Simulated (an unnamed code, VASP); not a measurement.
## Two plane-wave programs on K

```xyz
2
Lattice="2.5067 -4.1617 0.0000 2.5067 4.1617 0.0000 0.0000 0.0000 7.3894" Properties=species:S:1:pos:R:3 pbc="T T T"
K     2.5067   -2.6686    1.8474
K     2.5067    2.6686    5.5421
```

Alike in both runs: task single point; functional PBEsol; k mesh 12 × 12 × 8; occupations gaussian, width 0.15 eV; no spin polarisation.

|  | VASP | unnamed code |
| --- | --- | --- |
| version | VASP 6.6.1 | unnamed code |
| potentials or method | VASP PAW PBE potentials, release 64 (K_sv) | scalar-relativistic, plane waves, PAW |
| plane-wave cutoff (eV) | 520 | 420 |
| valence electrons in the cell | 18 | 18 |

|  | VASP | unnamed code | unnamed code less VASP |
| --- | --- | --- | --- |
| gap on the k mesh at the Fermi level (eV) | none | none | - |
| pressure (GPa) | -0.3 | -0.2 | +0.01 |
| traceless stress, the component that is largest in VASP (GPa) | 0.21 | 0.21 | 0.000 |

VASP's potentials were made for PBE, not for PBEsol. A gap of «none» marks a metal or a gap that the smearing closes. With one functional, cell and mesh, what is left measures potentials, basis and numerics.

Cost of the runs:

- unnamed code: 9 s of wall time on 1 thread (processor not recorded), started by `dft run input.yaml --threads 1 --pin off --max-ram 1228MiB --backend cpu --events-out ev --progress --plain --runs-dir out`.

Each time is that of a single run on a shared host, so it is rough. A time includes anything else that the run computed. The unnamed code was a development build. These times show the scale of the cost.
